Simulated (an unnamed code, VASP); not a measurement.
# AlCu3 in VASP and in the unnamed code

Contents of INCAR:

```
SYSTEM = AlCu3
PREC     = Accurate       ! precision mode
ENCUT    = 520            ! plane-wave cutoff, eV
EDIFF    = 1E-7           ! SCF threshold, eV
ISMEAR   = 0              ! smearing method
SIGMA    = 0.15           ! smearing width, eV
LREAL    = .False.        ! projectors in reciprocal space
LASPH    = .True.         ! aspherical terms in the spheres
NELM     = 100            ! most SCF steps
ALGO     = Fast           ! electronic algorithm
ISIF     = 2              ! what is computed and relaxed
LWAVE    = .False.        ! write WAVECAR
LCHARG   = .True.         ! write CHGCAR
GGA      = CA             ! functional
LELF     = .True.         ! ELF
LVHAR    = .True.       
NBANDS   = 26             ! bands
```

Contents of KPOINTS:

```
Automatic mesh
0
Gamma
  14 14 14
  0 0 0
```

Contents of POSCAR:

```
AlCu3
1.0
    0.2414466186      3.0489654401      3.0489654401
    3.0489654401      0.2414466186      3.0489654401
    3.0489654401      3.0489654401      0.2414466186
Al Cu
1 3
Direct
    0.0000000000      0.0000000000      0.0000000000
    0.5000000000      0.5000000000      0.5000000000
    0.2500000000      0.2500000000      0.2500000000
    0.7500000000      0.7500000000      0.7500000000
```

Input for the unnamed code:

```yaml
crystal:
  lattice:
    - [0.2414466186, 3.0489654401, 3.0489654401]
    - [3.0489654401, 0.2414466186, 3.0489654401]
    - [3.0489654401, 3.0489654401, 0.2414466186]
  atoms:
    - { symbol: Al, position: [0.0, 0.0, 0.0] }
    - { symbol: Cu, position: [0.5, 0.5, 0.5] }
    - { symbol: Cu, position: [0.25, 0.25, 0.25] }
    - { symbol: Cu, position: [0.75, 0.75, 0.75] }
basis:
  ecutwfc: 520.0
kpoints:
  mp_grid: { grid: [14, 14, 14] }
hamiltonian:
  xc: lda
  pseudopotentials: { kind: paw, paw: { folder: soft_1 } }
scf:
  occupations: { method: gaussian, width: 0.15 }
output:
  forces: true
  stress: true
  eigenvalues: true
  write_density: true
  write_potential: true
  elf: true
  volumetric_format: npy
```

Alike in both runs: task single point; functional LDA; k mesh 14 × 14 × 14; occupations gaussian, width 0.15 eV; no spin polarisation.

|  | VASP | unnamed code |
| --- | --- | --- |
| version | VASP 6.6.1 | unnamed code |
| potentials or method | VASP PAW LDA potentials, release 64 (Al, Cu) | scalar-relativistic, plane waves, PAW |
| plane-wave cutoff (eV) | 520 | 520 |
| valence electrons in the cell | 36 | 60 |

The unnamed code gave:

```
gap on the k mesh at the Fermi level (eV)                     : none
pressure (GPa)                                                : -8.5
traceless stress, the component that is largest in VASP (GPa) : -5.55
rms of the force components (eV/Å)                            : 0.013
```

**Question.** Which values does VASP return?

**Answer.** gap on the k mesh at the Fermi level (eV): none; pressure (GPa): -7.9; traceless stress, the component that is largest in VASP (GPa): -5.59; rms of the force components (eV/Å): 0.014.

The unnamed code warns that its potentials were made for another functional, while VASP's fit it. LDA's correlation is that of Perdew and Zunger in VASP and of Perdew and Wang (1992) in the unnamed code. Atom by atom the forces differ by 0.000 eV/Å (rms over components). A gap of «none» marks a metal or a gap that the smearing closes. VASP's potentials hold 36 valence electrons a cell and the unnamed code's 60, so a difference there can come from the potentials and not from the codes.

Cost of the runs:

|  | VASP | unnamed code |
| --- | --- | --- |
| wall time | not given | 69 s |
| run on | 1 core | 2 threads |
| processor | Intel Xeon Platinum 8488C (Sapphire Rapids) | Arm Neoverse N1 |
| launch command | `mpirun -np 1 vasp_std > vasp.out` | `dft run input.yaml --threads 2 --pin off --max-ram 4096MiB --backend cpu --events-out ev --progress --plain --runs-dir out` |

Each time is that of a single run on a host shared with other jobs, which can slow it. A run may also have computed things that aren't shown. The unnamed code was a development build. These times show the scale of the cost.
